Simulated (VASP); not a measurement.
# Sc3MoS2 (an interface model) in VASP: single point with PBEsol+D4

Aim: the single point of Sc3MoS2 (an interface model) with PBEsol+D4.

All numbers are computed with VASP 6.6.1; they aren't measurements. Logs are shortened: lines on timing, memory, paths and dates and some standing lists are left out, and cuts for length are marked.

**1. The cell of the first run**

The cell holds layers of an interface, 6 atoms: a = 3.252 Å, b = 3.252 Å, c = 25.083 Å, α = 90.00°, β = 90.00°, γ = 120.00°.

**2. Single point, PBEsol+D4**

INCAR

```
SYSTEM = Sc3MoS2
ALGO = Normal
DIPOL = 0.5 0.5 0.496
EDIFF = 1E-6
ENCUT = 400
GGA = PS
GGA_COMPAT = .False.
IDIPOL = 3
ISIF = 2
ISMEAR = 1
IVDW = 13
LASPH = .True.
LCHARG = .False.
LDIPOL = .True.
LREAL = .False.
LWAVE = .False.
NBANDS = 38
NELM = 120
NELMDL = -8
PREC = Accurate
SIGMA = 0.1
```

KPOINTS

```
k-points
0
Gamma
  12 12 1
  0 0 0
```

POSCAR

```
Sc3MoS2
1.0
    1.6262248592      2.8167040807      0.0000000000
   -3.2524497184      0.0000000000      0.0000000000
    0.0000000000      0.0000000000     25.0826816452
Sc S Mo
3 2 1
Direct
    0.3333333333      0.6666666667      0.2790770181
    0.6666666667      0.3333333333      0.3773208843
    0.3333333333      0.6666666667      0.4823946360
    0.6666666667      0.3333333333      0.5492034527
    0.6666666667      0.3333333333      0.6744873967
    0.3333333333      0.6666666667      0.6152081192
```

Potentials or basis: VASP PAW PBE potentials, release 64 (Sc_sv, S, Mo_sv).

Run with:

```sh
$ cat potpaw_PBE.64/Sc_sv/POTCAR potpaw_PBE.64/S/POTCAR potpaw_PBE.64/Mo_sv/POTCAR > POTCAR
$ mpirun -np 1 vasp_std > vasp.out
```

OUTCAR:

```text
SYSTEM = Sc3MoS2
   EDIFF = 1E-6
   ENCUT = 400
   GGA = PS
   ISIF = 2
   ISMEAR = 1
   IVDW = 13
   LASPH = .True.
   LREAL = .False.
   NELM = 120
   NELMDL = -8
   PREC = Accurate

 ion  position               nearest neighbor table
   1  0.333  0.667  0.279-   2 3.10   2 3.10   2 3.10
   2  0.667  0.333  0.377-   1 3.10   1 3.10   1 3.10   3 3.24   3 3.24   3 3.24
   3  0.333  0.667  0.482-   4 2.52   4 2.52   4 2.52   2 3.24   2 3.24   2 3.24   6 3.33
   4  0.667  0.333  0.549-   6 2.50   6 2.50   6 2.50   3 2.52   3 2.52   3 2.52
   5  0.667  0.333  0.674-   6 2.40   6 2.40   6 2.40
   6  0.333  0.667  0.615-   5 2.40   5 2.40   5 2.40   4 2.50   4 2.50   4 2.50   3 3.33

  LATTYP: Found a hexagonal cell.
 ALAT       =     3.2524497184
 C/A-ratio  =     7.7119352539

  Lattice vectors:

 A1 = (   1.6262248592,   2.8167040807,   0.0000000000)
 A2 = (  -3.2524497184,   0.0000000000,   0.0000000000)
 A3 = (   0.0000000000,   0.0000000000,  25.0826816452)

Analysis of symmetry for initial positions (statically):
=====================================================================
 Subroutine PRICEL returns:
 Original cell was already a primitive cell.

 Routine SETGRP: Setting up the symmetry group for a
 hexagonal supercell.

 Subroutine GETGRP returns: Found  6 space group operations
 (whereof  6 operations were pure point group operations)
 out of a pool of 24 trial point group operations.

The static configuration has the point symmetry C_3v.

Analysis of symmetry for dynamics (positions and initial velocities):
=====================================================================
 Subroutine PRICEL returns:
 Original cell was already a primitive cell.

 Routine SETGRP: Setting up the symmetry group for a
 hexagonal supercell.

 Subroutine GETGRP returns: Found  6 space group operations
 (whereof  6 operations were pure point group operations)
 out of a pool of 24 trial point group operations.

The dynamic configuration has the point symmetry C_3v.

 Subroutine INISYM returns: Found  6 space group operations
 (whereof  6 operations are pure point group operations),
 and found     1 'primitive' translations

----------------------------------------------------------------------------------------

                                     Primitive cell

  volume of cell :     229.7872

  direct lattice vectors                    reciprocal lattice vectors
     1.626224859  2.816704081  0.000000000     0.000000000  0.355024870  0.000000000
    -3.252449718  0.000000000  0.000000000    -0.307460556  0.177512435  0.000000000
     0.000000000  0.000000000 25.082681645     0.000000000  0.000000000  0.039868145

  length of vectors
     3.252449718  3.252449718 25.082681645     0.355024870  0.355024870  0.039868145

  position of ions in fractional coordinates (direct lattice)
     0.333333333  0.666666667  0.279077018
     0.666666667  0.333333333  0.377320884
     0.333333333  0.666666667  0.482394636
     0.666666667  0.333333333  0.549203453
     0.666666667  0.333333333  0.674487397
     0.333333333  0.666666667  0.615208119

  ion indices of the primitive-cell ions
   primitive index   ion index
                 1           1
                 2           2
                 3           3
                 4           4
                 5           5
                 6           6

----------------------------------------------------------------------------------------

 KPOINTS: k-points

Automatic generation of k-mesh.
 Grid dimensions read from file:
 generate k-points for:   12   12    1

 Generating k-lattice:

  Cartesian coordinates                     Fractional coordinates (reciprocal lattice)
     0.000000000  0.029585406  0.000000000     0.083333333  0.000000000  0.000000000
    -0.025621713  0.014792703  0.000000000     0.000000000  0.083333333  0.000000000
     0.000000000  0.000000000  0.039868145     0.000000000  0.000000000  1.000000000

  Length of vectors
     0.029585406  0.029585406  0.039868145

  Shift w.r.t. Gamma in fractional coordinates (k-lattice)
     0.000000000  0.000000000  0.000000000

 Subroutine IBZKPT returns following result:
 ===========================================

 Found     19 irreducible k-points:

 Following reciprocal coordinates:
            Coordinates               Weight
  0.000000  0.000000  0.000000      1.000000
  0.083333  0.000000  0.000000      6.000000
  0.166667  0.000000  0.000000      6.000000
  0.250000  0.000000  0.000000      6.000000
  0.333333  0.000000  0.000000      6.000000
  0.416667  0.000000  0.000000      6.000000
[... 11 lines left out ...]
  0.333333  0.250000  0.000000     12.000000
  0.333333  0.333333  0.000000      2.000000
   k-points           NKPTS =     19   k-points in BZ     NKDIM =     19   number of bands    NBANDS=     38
   number of dos      NEDOS =    301   number of ions     NIONS =      6
   total plane-waves  NPLWV =  96768
   dimension x,y,z NGX =    24 NGY =   24 NGZ =  168
   dimension x,y,z NGXF=    48 NGYF=   48 NGZF=  336
   ions per type =               3   2   1
   NGX,Y,Z   is equivalent  to a cutoff of  12.27, 12.27, 11.13 a.u.
   NGXF,Y,Z  is equivalent  to a cutoff of  24.53, 24.53, 22.27 a.u.
 SYSTEM =  Sc3MoS2
   PREC   = accura    normal or accurate (medium, high low for compatibility)
   ISTART =      0    job   : 0-new  1-cont  2-samecut
   ICHARG =      2    charge: 1-file 2-atom 10-const
   ISPIN  =      1    spin polarized calculation?
   LNONCOLLINEAR =      F non collinear calculations
   LSORBIT =      F    spin-orbit coupling
   LASPH  =      T    aspherical Exc in radial PAW
   ENCUT  =  400.0 eV  29.40 Ry    5.42 a.u.   5.30  5.30 40.90*2*pi/ulx,y,z
   NELM   =    120;   NELMIN=  2; NELMDL= -8     # of ELM steps
   EDIFF  = 0.1E-05   stopping-criterion for ELM
   LREAL  =      F    real-space projection
   EDIFFG = 0.1E-04   stopping-criterion for IOM
   NSW    =      0    number of steps for IOM
   IBRION =     -1    ionic relax: 0-MD 1-quasi-New 2-CG
   NFREE  =      0    steps in history (QN), initial steepest desc. (CG)
   ISIF   =      2    stress and relaxation
   ISYM   =      2    0-nonsym 1-usesym 2-fastsym
   POTIM  = 0.5000    time-step for ionic-motion
   TEBEG  =    0.0;   TEEND  =   0.0 temperature during run
   PSTRESS=    0.0 pullay stress
   NELECT =      59.0000    total number of electrons
   NUPDOWN=      -1.0000    fix difference up-down
   EMIN   =  10.00;   EMAX   =-10.00  energy-range for DOS
   EFERMI =   0.00;   METHOD = LEGACY
   ISMEAR =     1;   SIGMA  =   0.10  broadening in eV -4-tet -1-fermi 0-gaus
   EFERMI_NEDOS =   21; number of points for ismear=-14 and -15
   IALGO  =     38    algorithm
   IMIX   =      4    mixing-type and parameters
     AMIX     =   0.40;   BMIX     =  1.00
     AMIX_MAG =   1.60;   BMIX_MAG =  1.00
  volume/ion in A,a.u.               =      38.30       258.45
  Fermi-wavevector in a.u.,A,eV,Ry     =   1.040520  1.966297 14.730768  1.082681
  Thomas-Fermi vector in A             =   2.175099
   LORBIT       =      0    0 simple, 1 ext, 2 COOP (PROOUT), +10 PAW based schemes
   GGA     = PS    functional components
   LHFCALC =     F    Hartree Fock is set to
   AEXX    =    0.0000 exact exchange contribution
   IVDW    =    13    specifies the selected vdW correction
   LEPSILON=     F    determine dielectric tensor
   LRPA    =     F    only Hartree local field effects (RPA)
 non-spin polarized calculation
 Methfessel and Paxton  Order N= 1 SIGMA  =   0.10
  energy-cutoff  :      400.00
  volume of cell :      229.79
 maximum number of plane-waves:      4211
 NGX is ok and might be reduce to    24
   NGX = 11   NGY = 11   NGZ = 81

 dipolmoment           0.000000      0.000000     -0.010179 electrons x Angstroem

 number of electron      59.0000001 magnetization

 dipolmoment           0.000000      0.000000      0.074202 electrons x Angstroem

 Free energy of the ion-electron system (eV)
  ---------------------------------------------------
  ext. energy  EPLUGINS =         0.00000000
  ---------------------------------------------------
  free energy    TOTEN  =       -42.96282907 eV

  energy without entropy =      -42.96107841  energy(sigma->0) =      -42.96224551

 E-fermi :   1.1972     XC(G=0):  -6.0707

 val. band max:        1.1757384357   @ k =   0.1667   0.0000   0.0000
 cond. band min:       1.2037934535   @ k =   0.2500   0.0833   0.0000
 fundamental gap:      0.0280550178
 Fermi energy:         1.1971533203

 k-point     1 :       0.0000    0.0000    0.0000
  band No.  band energies     occupation
      1     -60.6484      2.00000
      2     -48.1871      2.00000
      3     -47.7305      2.00000
      4     -47.6820      2.00000
      5     -34.8709      2.00000
      6     -34.6325      2.00000
[... 30 lines left out ...]
     37       2.8850     -0.00000
     38       3.0641     -0.00000

 k-point     2 :       0.0833    0.0000    0.0000
  band No.  band energies     occupation
      1     -60.6465      2.00000
      2     -48.1842      2.00000
      3     -47.7271      2.00000
      4     -47.6797      2.00000
      5     -34.8669      2.00000
      6     -34.6535      2.00000
[... 30 lines left out ...]
     37       2.8740     -0.00000
     38       2.9656     -0.00000

 k-point     3 :       0.1667    0.0000    0.0000
  band No.  band energies     occupation
      1     -60.6413      2.00000
      2     -48.1762      2.00000
      3     -47.7178      2.00000
      4     -47.6731      2.00000
      5     -34.8561      2.00000
      6     -34.7102      2.00000
[... 30 lines left out ...]
     37       2.9423     -0.00000
[... 576 lines left out ...]
 k-point    18 :       0.3333    0.2500    0.0000
  band No.  band energies     occupation
      1     -60.6173      2.00000
      2     -48.1391      2.00000
      3     -47.6730      2.00000
      4     -47.6439      2.00000
      5     -34.8850      2.00000
      6     -34.8053      2.00000
[... 30 lines left out ...]
     37       3.2549      0.00000
     38       3.8823      0.00000

 k-point    19 :       0.3333    0.3333    0.0000
  band No.  band energies     occupation
      1     -60.6163      2.00000
      2     -48.1377      2.00000
      3     -47.6711      2.00000
      4     -47.6429      2.00000
      5     -34.8630      2.00000
      6     -34.8259      2.00000
[... 30 lines left out ...]
     37       3.3693      0.00000
     38       4.0766      0.00000

------------------------ aborting loop because EDIFF is reached ----------------------------------------

 vacuum level on the upper side and lower side of the slab       (xc-potential included)         0.578        -0.878

  DFT-D4 for vdW energy calculation

  Edisp (eV):   -1.09370

  FORCE on cell =-STRESS in cart. coord.  units (eV):
  Direction    XX          YY          ZZ          XY          YZ          ZX
  --------------------------------------------------------------------------------------
  -------------------------------------------------------------------------------------
  Total      -2.21481    -2.21481     0.00800     0.00000     0.00000     0.00000
  in kB     -15.44261   -15.44261     0.05577     0.00000     0.00000     0.00000
  external pressure =      -10.28 kB  Pullay stress =        0.00 kB

 VOLUME and BASIS-vectors are now :
 -----------------------------------------------------------------------------
  energy-cutoff  :      400.00
  volume of cell :      229.79
      direct lattice vectors                 reciprocal lattice vectors
     1.626224859  2.816704081  0.000000000     0.000000000  0.355024870  0.000000000
    -3.252449718  0.000000000  0.000000000    -0.307460556  0.177512435  0.000000000
     0.000000000  0.000000000 25.082681645     0.000000000  0.000000000  0.039868145

 POSITION                                       TOTAL-FORCE (eV/Angst)
 -----------------------------------------------------------------------------------
     -1.62622      0.93890      7.00000         0.000000      0.000000     -0.006566
      0.00000      1.87780      9.46422         0.000000      0.000000     -0.001224
     -1.62622      0.93890     12.09975         0.000000      0.000000     -0.051680
      0.00000      1.87780     13.77550        -0.000000     -0.000000      0.037638
      0.00000      1.87780     16.91795        -0.000000      0.000000      0.002998
     -1.62622      0.93890     15.43107         0.000000      0.000000      0.018834
 -----------------------------------------------------------------------------------
    total drift:                                0.000000      0.000000      0.000960

  FREE ENERGIE OF THE ION-ELECTRON SYSTEM (eV)
  ---------------------------------------------------
  free  energy   TOTEN  =       -44.0565269407 eV

  energy  without entropy=      -44.0547762783  energy(sigma->0) =      -44.05594339

 vacuum level on the upper side and lower side of the slab         5.957         4.447
```

It took 7.4 min on 1 thread of Intel Xeon 8481C, shared host; peak memory 0.35 GiB.

Results:

```yaml
Free_energy: -44.0565 eV
Largest_force: 0.052 eV/Å
Band_gap_on_the_k_mesh: zero (an odd number of electrons rules out a gap without spin polarisation)
Dispersion_energy_per_atom: -0.182 eV
```

Forces on the atoms (eV/Å):
```
Sc   0.000  0.000 -0.007
Sc   0.000  0.000 -0.001
Sc   0.000  0.000 -0.052
S    0.000  0.000  0.038
S    0.000  0.000  0.003
Mo   0.000  0.000  0.019
```

Levels at points of the mesh, in eV from the Fermi level:
| k point | band 26 | band 27 | band 28 | band 29 | band 30 | band 31 | band 32 | band 33 |
| --- | --- | --- | --- | --- | --- | --- | --- | --- |
| (0.00, 0.00, 0.00) | -2.81 | -1.45 | -0.44 | -0.17 | -0.17 | 0.02 | 1.08 | 1.45 |
| (0.50, 0.00, 0.00) | -1.42 | -1.30 | -0.79 | -0.41 | -0.15 | 0.55 | 0.74 | 1.20 |

Caveat: the PAW data sets were made with another functional, which shifts forces and pressure a little.

The gap in the log of VASP goes by the Fermi energy; the results here count the filled bands.